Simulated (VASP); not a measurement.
# Ru (P6_3/mmc) in VASP: single point with PBE

Aim: the single point of Ru with PBE.

Everything below comes from runs of VASP 6.6.1. Logs are shortened: lines on timing, memory, paths and dates and some standing lists are left out, and cuts for length are marked.

### 1 The cell of the first run

It takes space group P6_3/mmc (No. 194, hexagonal). The conventional cell has a = 2.718 Å, b = 2.718 Å, c = 4.298 Å, α = 90.00°, β = 90.00°, γ = 120.00°. Ru (site symmetry -6m2) has 12 Ru at 2.66 to 2.72 Å within 3.5 Å.

### 2 Single point, PBE

INCAR

```
ALGO = Normal
EDIFF = 1E-6
ENCUT = 500
GGA = PE
GGA_COMPAT = False
ISIF = 2
ISMEAR = 0
LASPH = True
LCHARG = False
LREAL = False
LWAVE = False
NBANDS = 21
NELM = 120
PREC = Accurate
SIGMA = 0.1
```

KPOINTS

```
k-points
0
Gamma
  9 9 6
```

POSCAR

```
Ru
1.0
    2.7183121666      0.0000000000      0.0000000000
   -1.3591560833      2.3541273917      0.0000000000
    0.0000000000      0.0000000000      4.2981025959
Ru
2
Direct
    0.3333333333      0.6666666667      0.2500000000
    0.6666666667      0.3333333333      0.7500000000
```

Potentials or basis: VASP PAW PBE potentials, release 64 (Ru_pv).

The run is started by

```
$ cat potpaw_PBE.64/Ru_pv/POTCAR > POTCAR
$ mpirun -np 1 vasp_std > vasp.out
```

OUTCAR:

```text
EDIFF = 1E-6
   ENCUT = 500
   GGA = PE
   ISIF = 2
   ISMEAR = 0
   LASPH = True
   LREAL = False
   NELM = 120
   PREC = Accurate

 ion  position               nearest neighbor table
   1  0.333  0.667  0.250-   2 2.66   2 2.66   2 2.66   2 2.66   2 2.66   2 2.66
   2  0.667  0.333  0.750-   1 2.66   1 2.66   1 2.66   1 2.66   1 2.66   1 2.66

  LATTYP: Found a hexagonal cell.
 ALAT       =     2.7183121666
 C/A-ratio  =     1.5811659340

  Lattice vectors:

 A1 = (   2.7183121666,   0.0000000000,   0.0000000000)
 A2 = (  -1.3591560833,   2.3541273917,   0.0000000000)
 A3 = (   0.0000000000,   0.0000000000,   4.2981025959)

Analysis of symmetry for initial positions (statically):
=====================================================================
 Subroutine PRICEL returns:
 Original cell was already a primitive cell.

 Routine SETGRP: Setting up the symmetry group for a
 hexagonal supercell.

 Subroutine GETGRP returns: Found 24 space group operations
 (whereof 12 operations were pure point group operations)
 out of a pool of 24 trial point group operations.

The static configuration has the point symmetry D_3d.
 The point group associated with its full space group is D_6h.

Analysis of symmetry for dynamics (positions and initial velocities):
=====================================================================
 Subroutine PRICEL returns:
 Original cell was already a primitive cell.

 Routine SETGRP: Setting up the symmetry group for a
 hexagonal supercell.

 Subroutine GETGRP returns: Found 24 space group operations
 (whereof 12 operations were pure point group operations)
 out of a pool of 24 trial point group operations.

The dynamic configuration has the point symmetry D_3d.
 The point group associated with its full space group is D_6h.

 Subroutine INISYM returns: Found 24 space group operations
 (whereof 12 operations are pure point group operations),
 and found     1 'primitive' translations

----------------------------------------------------------------------------------------

                                     Primitive cell

  volume of cell :      27.5046

  direct lattice vectors                    reciprocal lattice vectors
     2.718312167  0.000000000  0.000000000     0.367875335  0.212392924  0.000000000
    -1.359156083  2.354127392  0.000000000     0.000000000  0.424785848  0.000000000
     0.000000000  0.000000000  4.298102596     0.000000000  0.000000000  0.232660803

  length of vectors
     2.718312167  2.718312167  4.298102596     0.424785848  0.424785848  0.232660803

  position of ions in fractional coordinates (direct lattice)
     0.333333333  0.666666667  0.250000000
     0.666666667  0.333333333  0.750000000

  ion indices of the primitive-cell ions
   primitive index   ion index
                 1           1
                 2           2

----------------------------------------------------------------------------------------

 KPOINTS: k-points

Automatic generation of k-mesh.
 Grid dimensions read from file:
 generate k-points for:    9    9    6

 Generating k-lattice:

  Cartesian coordinates                     Fractional coordinates (reciprocal lattice)
     0.040875037  0.023599214  0.000000000     0.111111111  0.000000000  0.000000000
     0.000000000  0.047198428  0.000000000     0.000000000  0.111111111  0.000000000
     0.000000000  0.000000000  0.038776800     0.000000000  0.000000000  0.166666667

  Length of vectors
     0.047198428  0.047198428  0.038776800

  Shift w.r.t. Gamma in fractional coordinates (k-lattice)
     0.000000000  0.000000000  0.000000000

 Subroutine IBZKPT returns following result:
 ===========================================

 Found     48 irreducible k-points:

 Following reciprocal coordinates:
            Coordinates               Weight
  0.000000  0.000000  0.000000      1.000000
  0.111111  0.000000  0.000000      6.000000
  0.222222  0.000000  0.000000      6.000000
  0.333333  0.000000  0.000000      6.000000
  0.444444  0.000000  0.000000      6.000000
  0.111111  0.111111  0.000000      6.000000
[... 16 lines left out ...]
  0.333333  0.222222  0.166667     24.000000
  0.333333  0.333333  0.166667      4.000000
 [... further k-points ...]
   k-points           NKPTS =     48   k-points in BZ     NKDIM =     48   number of bands    NBANDS=     21
   number of dos      NEDOS =    301   number of ions     NIONS =      2
   total plane-waves  NPLWV =  12800
   dimension x,y,z NGX =    20 NGY =   20 NGZ =   32
   dimension x,y,z NGXF=    40 NGYF=   40 NGZF=   64
   ions per type =               2
   NGX,Y,Z   is equivalent  to a cutoff of  12.23, 12.23, 12.38 a.u.
   NGXF,Y,Z  is equivalent  to a cutoff of  24.46, 24.46, 24.75 a.u.
 SYSTEM =  unknown system
   PREC   = accura    normal or accurate (medium, high low for compatibility)
   ISTART =      0    job   : 0-new  1-cont  2-samecut
   ICHARG =      2    charge: 1-file 2-atom 10-const
   ISPIN  =      1    spin polarized calculation?
   LNONCOLLINEAR =      F non collinear calculations
   LSORBIT =      F    spin-orbit coupling
   LASPH  =      T    aspherical Exc in radial PAW
   ENCUT  =  500.0 eV  36.75 Ry    6.06 a.u.   4.96  4.96  7.84*2*pi/ulx,y,z
   NELM   =    120;   NELMIN=  2; NELMDL= -5     # of ELM steps
   EDIFF  = 0.1E-05   stopping-criterion for ELM
   LREAL  =      F    real-space projection
   EDIFFG = 0.1E-04   stopping-criterion for IOM
   NSW    =      0    number of steps for IOM
   IBRION =     -1    ionic relax: 0-MD 1-quasi-New 2-CG
   NFREE  =      0    steps in history (QN), initial steepest desc. (CG)
   ISIF   =      2    stress and relaxation
   ISYM   =      2    0-nonsym 1-usesym 2-fastsym
   POTIM  = 0.5000    time-step for ionic-motion
   TEBEG  =    0.0;   TEEND  =   0.0 temperature during run
   PSTRESS=    0.0 pullay stress
   NELECT =      28.0000    total number of electrons
   NUPDOWN=      -1.0000    fix difference up-down
   EMIN   =  10.00;   EMAX   =-10.00  energy-range for DOS
   EFERMI =   0.00;   METHOD = LEGACY
   ISMEAR =     0;   SIGMA  =   0.10  broadening in eV -4-tet -1-fermi 0-gaus
   EFERMI_NEDOS =   21; number of points for ismear=-14 and -15
   IALGO  =     38    algorithm
   IMIX   =      4    mixing-type and parameters
     AMIX     =   0.40;   BMIX     =  1.00
     AMIX_MAG =   1.60;   BMIX_MAG =  1.00
  volume/ion in A,a.u.               =      13.75        92.81
  Fermi-wavevector in a.u.,A,eV,Ry     =   1.646868  3.112129 36.901375  2.712175
  Thomas-Fermi vector in A             =   2.736423
   LORBIT       =      0    0 simple, 1 ext, 2 COOP (PROOUT), +10 PAW based schemes
   GGA     = PE    functional components
   LHFCALC =     F    Hartree Fock is set to
   AEXX    =    0.0000 exact exchange contribution
   IVDW    =     0    specifies the selected vdW correction
   LEPSILON=     F    determine dielectric tensor
   LRPA    =     F    only Hartree local field effects (RPA)
 non-spin polarized calculation
 Gauss-broadening in eV      SIGMA  =   0.10
  energy-cutoff  :      500.00
  volume of cell :       27.50
 maximum number of plane-waves:       732
 NGX is ok and might be reduce to    20

 number of electron      28.0000013 magnetization

 Free energy of the ion-electron system (eV)
  ---------------------------------------------------
  ext. energy  EPLUGINS =         0.00000000
  ---------------------------------------------------
  free energy    TOTEN  =       -18.48800140 eV

  energy without entropy =      -18.48358406  energy(sigma->0) =      -18.48579273

 E-fermi :  12.6569     XC(G=0): -14.0407

 val. band max:       12.6001033839   @ k =   0.4444   0.1111   0.5000
 cond. band min:      12.6745090122   @ k =   0.1111   0.1111   0.3333
 fundamental gap:      0.0744056283
 Fermi energy:        12.6568777875

 k-point     1 :       0.0000    0.0000    0.0000
  band No.  band energies     occupation
      1     -30.9875      2.00000
      2     -30.1086      2.00000
      3     -30.1086      2.00000
      4     -29.9446      2.00000
      5     -29.9446      2.00000
      6     -29.8898      2.00000
[... 13 lines left out ...]
     20      23.0363      0.00000
     21      23.0482      0.00000

 k-point     2 :       0.1111    0.0000    0.0000
  band No.  band energies     occupation
      1     -30.9476      2.00000
      2     -30.1919      2.00000
      3     -30.1366      2.00000
      4     -30.0312      2.00000
      5     -29.9562      2.00000
      6     -29.9086      2.00000
[... 13 lines left out ...]
     20      23.0363      0.00000
     21      23.0456      0.00000

 k-point     3 :       0.2222    0.0000    0.0000
  band No.  band energies     occupation
      1     -30.8376      2.00000
      2     -30.4031      2.00000
      3     -30.2435      2.00000
      4     -30.2042      2.00000
      5     -29.9884      2.00000
      6     -29.9652      2.00000
[... 13 lines left out ...]
     20      23.0362      0.00000
     21      23.0414      0.00000

 k-point     4 :       0.3333    0.0000    0.0000
  band No.  band energies     occupation
      1     -30.6861      2.00000
      2     -30.6432      2.00000
      3     -30.4736      2.00000
      4     -30.2773      2.00000
      5     -30.0556      2.00000
      6     -30.0279      2.00000
[... 13 lines left out ...]
     20      23.0350      0.00000
     21      23.0367      0.00000

 k-point     5 :       0.4444    0.0000    0.0000
  band No.  band energies     occupation
      1     -30.7993      2.00000
      2     -30.6182      2.00000
      3     -30.5504      2.00000
      4     -30.3234      2.00000
      5     -30.1511      2.00000
      6     -30.0547      2.00000
[... 13 lines left out ...]
     20      23.0357      0.00000
     21      23.3899      0.00000
[... 382 lines left out ...]
     20      23.0344      0.00000
     21      23.6328      0.00000

 k-point    22 :       0.2222    0.2222    0.1667
  band No.  band energies     occupation
      1     -30.7149      2.00000
      2     -30.6364      2.00000
      3     -30.4303      2.00000
      4     -30.3580      2.00000
      5     -30.1772      2.00000
      6     -30.0789      2.00000
[... 13 lines left out ...]
     20      23.0356      0.00000
     21      23.9747      0.00000

 k-point    23 :       0.3333    0.2222    0.1667
  band No.  band energies     occupation
      1     -30.7496      2.00000
      2     -30.6470      2.00000
      3     -30.4996      2.00000
      4     -30.3438      2.00000
      5     -30.2630      2.00000
      6     -30.1513      2.00000
[... 13 lines left out ...]
     20      23.0332      0.00000
     21      23.0387      0.00000

 k-point    24 :       0.3333    0.3333    0.1667
  band No.  band energies     occupation
      1     -30.6677      2.00000
      2     -30.6171      2.00000
      3     -30.6171      2.00000
      4     -30.3651      2.00000
      5     -30.2402      2.00000
      6     -30.2402      2.00000
[... 13 lines left out ...]
     20      23.0362      0.00000
     21      23.0362      0.00000

 [... further k-points ...]

------------------------ aborting loop because EDIFF is reached ----------------------------------------

  FORCE on cell =-STRESS in cart. coord.  units (eV):
  Direction    XX          YY          ZZ          XY          YZ          ZX
  --------------------------------------------------------------------------------------
  -------------------------------------------------------------------------------------
  Total        0.0064825      0.0064825      0.0068623     -0.0000000      0.0000000      0.0000000
  in kB        0.3776126      0.3776126      0.3997364     -0.0000000      0.0000000      0.0000000
  external PRESSURE =       0.3849872 kB  Pullay stress =       0.0000000 kB

 VOLUME and BASIS-vectors are now :
 -----------------------------------------------------------------------------
  energy-cutoff  :      500.00
  volume of cell :       27.50
      direct lattice vectors                 reciprocal lattice vectors
     2.718312167  0.000000000  0.000000000     0.367875335  0.212392924  0.000000000
    -1.359156083  2.354127392  0.000000000     0.000000000  0.424785848  0.000000000
     0.000000000  0.000000000  4.298102596     0.000000000  0.000000000  0.232660803

 POSITION                                       TOTAL-FORCE (eV/Angst)
 -----------------------------------------------------------------------------------
     -0.00000      1.56942      1.07453         0.000000     -0.000000      0.000000
      1.35916      0.78471      3.22358        -0.000000      0.000000      0.000000
 -----------------------------------------------------------------------------------
    total drift:                               -0.000000      0.000000     -0.000000

  FREE ENERGIE OF THE ION-ELECTRON SYSTEM (eV)
  ---------------------------------------------------
  free  energy   TOTEN  =       -18.4880014041 eV

  energy  without entropy=      -18.4835840633  energy(sigma->0) =      -18.48579273
```

It used 27 s of CPU time on 1 thread of Intel(R) Xeon(R) Processor (Emerald Rapids) (shared host).

Results:

- Free energy: -18.4880 eV
- Pressure: 0.0 GPa
- Band gap on the k mesh: zero (bands 14 and 15 overlap by 2.98 eV)

The gap in the log of VASP goes by the Fermi energy; the results here count the filled bands.